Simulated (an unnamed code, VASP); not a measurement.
TiAl: VASP beside the unnamed code

INCAR

```
  PREC = Accurate
  ENCUT = 500
  EDIFF = 1E-6
  ISMEAR = 0
  SIGMA = 0.15
  LREAL = False
  LASPH = True
  NELM = 120
  ALGO = Normal
  ISIF = 2
  LWAVE = False
  LCHARG = False
  GGA = CA
  NBANDS = 14
  GGA_COMPAT = False
```

The input KPOINTS:

```
Automatic mesh
0
Gamma
  8 8 8
```

File POSCAR:

```
TiAl
1.0
    3.1790640000      0.0000000000      0.0000000000
    0.0000000000      3.1790640000      0.0000000000
    0.0000000000      0.0000000000      3.1790640000
Ti Al
1 1
Direct
    0.0000000000      0.0000000000      0.0000000000
    0.5000000000      0.5000000000      0.5000000000
```

Contents of input.yaml:

```yaml
crystal:
  lattice: { a: 3.179064, b: 3.179064, c: 3.179064, alpha: 90.0, beta: 90.0, gamma: 90.0 }
  space_group: 221
  reduce_to_primitive: true
  atoms:
    - { symbol: Ti, wyckoff: "1a", position: [0.0, 0.0, 0.0] }
    - { symbol: Al, wyckoff: "1b", position: [0.5, 0.5, 0.5] }
hamiltonian:
  xc: lda
  pseudopotentials: { kind: paw, xc_functional: lda, accuracy: standard }
kpoints:
  mp_grid: { grid: [8, 8, 8] }
scf:
  occupations: { method: gaussian, width: 0.15 }
output:
  forces: true
  stress: true
  eigenvalues: true
  bader: true
  populations: true
```

Alike in both runs: functional LDA; k mesh 8 × 8 × 8; occupations gaussian, width 0.15 eV; no spin polarisation.

|  | VASP | unnamed code |
| --- | --- | --- |
| version | VASP 6.6.1 | unnamed code |
| potentials or method | VASP PAW LDA potentials, release 64 (Ti_sv, Al) | JTH PAW LDA |
| plane-wave cutoff (eV) | 500 | 1230 |
| valence electrons in the cell | 15 | 15 |
| task | single point | atomic charges |

```csv
,VASP,unnamed code,unnamed code less VASP
gap on the k mesh at the Fermi level (eV),none,none,-
pressure (GPa),-5.7,-5.6,+0.08
```

LDA's correlation is that of Perdew and Zunger in VASP and of Perdew and Wang (1992) in the unnamed code. A gap of «none» marks a metal or a gap that the smearing closes.

Run times:

- unnamed code: 11 s of wall time on 1 thread of an Arm Neoverse V2, started by `dft run input.yaml --threads 1 --pin off --max-ram 2560MiB --backend cpu --events-out ev --progress --plain --runs-dir out`.

Each run was timed once on a host shared with other jobs, which can slow it. A time includes anything else that the run computed. The unnamed code was a development build.
